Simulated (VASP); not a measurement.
Runs of VASP 6.6.1 on InO. The structure is that of space group P-6m2 (No. 187), or close to it. The cells are those of the table. 

```tsv
cell	gap on the mesh (eV)	largest force (eV/Å)
a = 3.730, b = 3.730, c = 16.512 Å, angles 90.0, 90.0, 120.0°, 4 atoms	0.19	1.11
a = 3.592, b = 3.592, c = 17.147 Å, angles 90.0, 90.0, 120.0°, 4 atoms	(a)	1.00
a = 3.730, b = 3.730, c = 15.877 Å, angles 90.0, 90.0, 120.0°, 4 atoms	0.17	0.96
a = 3.730, b = 3.730, c = 17.147 Å, angles 90.0, 90.0, 120.0°, 4 atoms	0.19	1.29
```

Alike in all rows: task single point; level PBE; potentials or basis VASP PAW PBE potentials, release 64 (In_d, O); no spin polarisation; k mesh 12 × 12 × 2; cutoff (eV) 520; smearing gaussian 0.03 eV.

Question: Fill in the values left out.

Answer: (a) 0.16.

Caveats: there is no dipole correction, which matters where the two faces differ; spin-orbit coupling is left out, which moves the levels of the heavy elements.

A k mesh can miss the band edges, and the runs leave out spin-orbit coupling on In.

Cost: 4 timed runs behind this (PBE single point; inputs of 4 atoms) needed 2.1 to 2.7 min of wall time each, on one MPI rank of Intel Xeon 6975P-C (Granite Rapids). Launch command: `mpirun -np 1 vasp_std > vasp.out`. The hosts were shared with other jobs, which can slow a run.
